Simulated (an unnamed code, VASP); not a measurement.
**Y2SiO in VASP and in the unnamed code**

```xyz
4
Lattice="4.6440 0.0000 0.0000 0.0000 4.6440 0.0000 0.0000 0.0000 3.8708" Properties=species:S:1:pos:R:3 pbc="T T T"
Y     0.0000    2.3220    1.7671
Y     2.3220    0.0000    2.1037
Si    0.0000    0.0000    0.0000
O     2.3220    2.3220    1.9354
```

Alike in both runs: functional PBE; k mesh 6 × 6 × 4; occupations gaussian, width 0.1 eV; no spin polarisation.

The unnamed code relaxed the structure, and its values are those at the end. VASP's run is a single point on that final structure, the one shown.

|  | VASP | unnamed code |
| --- | --- | --- |
| version | VASP 6.6.1 | unnamed code |
| potentials or method | VASP PAW PBE potentials, release 64 (Y_sv, Si, O) | scalar-relativistic, plane waves, PAW |
| plane-wave cutoff (eV) | 520 | 420 |
| valence electrons in the cell | 32 | 32 |

|  | VASP | unnamed code | unnamed code less VASP |
| --- | --- | --- | --- |
| gap on the k mesh at the Fermi level (eV) | none | none | - |
| pressure (GPa) | -0.2 | -0.1 | +0.07 |

A gap of «none» marks a metal or a gap that the smearing closes. The functional is the same, so the differences come from potentials, cutoffs and numerics.

The k mesh is coarse, so the values compare programs but aren't converged.

Cost of the runs:

- unnamed code: 130 s of wall time on 1 thread of an AMD EPYC (Zen 3), started by `dft run input.yaml --threads 1 --pin off --max-ram 2560MiB --backend cpu --events-out ev --progress --plain --runs-dir out`.

Each run was timed once on a host shared with other jobs, which can slow it. The unnamed code's time covers its whole relaxation, of 16 steps. The unnamed code was a development build. These times show the scale of the cost.
